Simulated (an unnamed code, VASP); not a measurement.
AlFe in VASP and in the unnamed code

INCAR

```
SYSTEM = AlFe
ALGO = Normal ; EDIFF = 1E-7
ENCUT = 520 ; GGA = PE
ISIF = 2 ; ISMEAR = -1
LASPH = .TRUE. ; LCHARG = .FALSE.
LREAL = .FALSE. ; LWAVE = .FALSE.
NBANDS = 12 ; NELM = 60
PREC = Accurate ; SIGMA = 0.1
```

KPOINTS

```
k-points
0
G
  4 4 4
  0 0 0
```

Contents of POSCAR:

```
AlFe
1.0
    2.8700000000      0.0000000000      0.0000000000
    0.0000000000      2.8700000000      0.0000000000
    0.0000000000      0.0000000000      2.8700000000
Fe Al
1 1
Direct
    0.0120700405      0.0120700405      0.0120700405
    0.5000000000      0.5000000000      0.5000000000
```

Input for the unnamed code:

```yaml
crystal:
  lattice:
    - [2.87, 0.0, 0.0]
    - [0.0, 2.87, 0.0]
    - [0.0, 0.0, 2.87]
  atoms:
    - { symbol: Fe, position: [0.0120700405, 0.0120700405, 0.0120700405] }
    - { symbol: Al, position: [0.5, 0.5, 0.5] }
kpoints:
  mp_grid: { grid: [4, 4, 4] }
hamiltonian:
  xc: pbe
  pseudopotentials:
    kind: paw
    paw:
      Al: "pseudopotentials/pbe/paw/dft_paw_generated_hard_1/Al.paw"
      Fe: "pseudopotentials/pbe/paw/dft_paw_generated_hard_1/Fe.paw"
scf:
  occupations: { method: fermi_dirac, width: 0.1 }
  convergence: { dr2_threshold: "1e-10 eV" }
output:
  forces: true
  stress: true
  eigenvalues: true
```

Alike in both runs: task single point; functional PBE; k mesh 4 × 4 × 4; occupations fermi-dirac, width 0.1 eV; no spin polarisation.

|  | VASP | unnamed code |
| --- | --- | --- |
| version | VASP 6.6.1 | unnamed-code development build |
| potentials or method | VASP PAW PBE potentials, release 64 (Fe, Al), cutoff 520 eV | plane waves, PAW datasets (generated hard set |
| valence electrons in the cell | 11 | 27 |

The unnamed code gave:

* rms of the force components (eV/Å): 0.278

**Question.** Estimate VASP's values.

**Answer.** rms of the force components (eV/Å): 0.279.

Atom by atom the forces differ by 0.001 eV/Å (rms over components). VASP's potentials hold 11 valence electrons a cell and the unnamed code's 27, so a difference there can come from the potentials and not from the codes. The unnamed code's warnings: cutoff auto derived.

The k mesh is coarse, so the values compare programs but aren't converged.

Wall times: unnamed code, 1.8 s on one thread (processor not recorded). Each time covers all that its run computed. The hosts were shared, so the times are rough.
